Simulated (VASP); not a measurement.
# Nb2WS2: relaxation of cell and atoms with PBE

The system is Nb2WS2.

```
Nb W S
1.0
     4.43513    0.00000    0.00000
    -2.21756    3.84093    0.00000
     0.00000    0.00000    5.96223
Nb W S
2 1 2
Direct
  0.33333 0.66667 0.27279
  0.33333 0.66667 0.72721
  0.00000 0.00000 0.50000
  0.66667 0.33333 0.77660
  0.66667 0.33333 0.22340
```

The cell was generated, and may not be a known phase.

```
Program                : VASP 6.6.1
Task                   : relaxation of cell and atoms
Functional             : PBE
Potentials or basis    : VASP PAW PBE potentials, release 64 (Nb_sv, W_sv, S)
Cutoff                 : 500 eV
k mesh                 : 4 × 4 × 3
Occupations            : gaussian, width 0.2 eV
Spin                   : no spin polarisation
Dipole correction      : no
Further INCAR settings : ALGO = Normal; EDIFF = 1e-07; IBRION = 2; EDIFFG = -0.08; NSW = 36; ISIF = 3
```

| Quantity | Value |
| --- | --- |
| Relaxed volume | 22.35 Å³/atom |
| Relaxed cell | a = 4.210 Å, b = 4.210 Å, c = 7.278 Å, α = 90.00°, β = 90.00°, γ = 120.00° |
| Space group after relaxing (to 0.1 Å) | P-6m2 (No. 187) |
| Energy gained by relaxing | 226.8 meV/atom |
| Ionic steps | 25 |
| Pressure after relaxing | -0.2 GPa |
| Largest force after relaxing | 0.014 eV/Å |
| Band gap on the k mesh | zero (bands 26 and 27 overlap by 0.37 eV) |

Forces on the atoms (eV/Å):
```
Nb   0.000  0.000 -0.011
Nb   0.000  0.000  0.011
W    0.000  0.000  0.000
S    0.000  0.000  0.014
S    0.000  0.000 -0.014
```

Stress tensor (GPa, compression positive):
```
-0.26  0.00  0.00
 0.00 -0.26  0.00
 0.00  0.00 -0.11
```

The path:
```
step  energy change (eV)  largest force (eV/Å)  pressure (GPa)  volume (Å³)
   1              0.0000                1.0272           -9.80       101.57
   2              0.0850                1.5049           26.93        84.02
   3             -0.6084                1.0865            4.41        92.32
   4             -0.9127                0.6560            4.06        94.66
   5             -0.9210                0.6109            4.09        95.11
   6             -0.9270                0.7520           -5.39       102.03
   7             -0.9786                0.5681           -1.11        98.59
   8             -1.0244                0.3909           -0.76        98.76
   9             -1.0603                0.0585            0.22        99.12
  10             -1.0615                0.1114            0.04        99.06
  11             -1.0733                0.0499            1.28        99.18
  12             -1.0736                0.0360            1.56        99.21
  13             -1.0805                0.1193            0.88       100.14
  14             -1.0849                0.2659           -0.26       101.85
  15             -1.0885                0.2691           -0.23       102.21
  16             -1.0994                0.2652           -0.14       103.31
  17             -1.1181                0.1559            0.11       105.52
  18             -1.0837                0.8522            0.97       109.99
  19             -1.1214                0.1733            0.34       106.38
  20             -1.1215                0.1749            0.39       106.65
  21             -1.1251                0.1491            0.19       107.61
  22             -1.1279                0.2019           -0.30       110.40
  23             -1.1335                0.1163            0.09       111.30
  24             -1.1337                0.0988            0.19       111.50
  25             -1.1341                0.0138           -0.21       111.74
```

Final structure:
```
Nb W S
1.0
     4.21049    0.00000    0.00000
    -2.10525    3.64639    0.00000
     0.00000    0.00000    7.27783
Nb W S
2 1 2
Cartesian
  0.0000 2.4309 2.2601
  0.0000 2.4309 5.0177
  0.0000 0.0000 3.6389
  2.1052 1.2155 5.3321
  2.1052 1.2155 1.9458
```

Levels at points of the mesh, in eV from the Fermi level:
```tsv
k point	band 22	band 23	band 24	band 25	band 26	band 27	band 28	band 29	band 30	band 31
(0.00, 0.00, 0.00)	-2.73	-2.59	-1.13	0.32	0.32	1.25	1.25	1.91	1.97	1.97
(0.50, 0.00, 0.00)	-1.88	-1.61	-1.54	-1.15	-0.70	0.02	0.54	1.08	1.32	1.48
```

Run time: 13 min on 1 thread of Intel Xeon 8481C, on a shared host, peak memory 0.24 GiB.

Caveat: the k points lie up to 0.43 Å⁻¹ apart in the final cell; a cell axis changed by over 15 % at a fixed basis, so the end point is rough; spin-orbit coupling is left out, which moves the levels of the heavy elements.
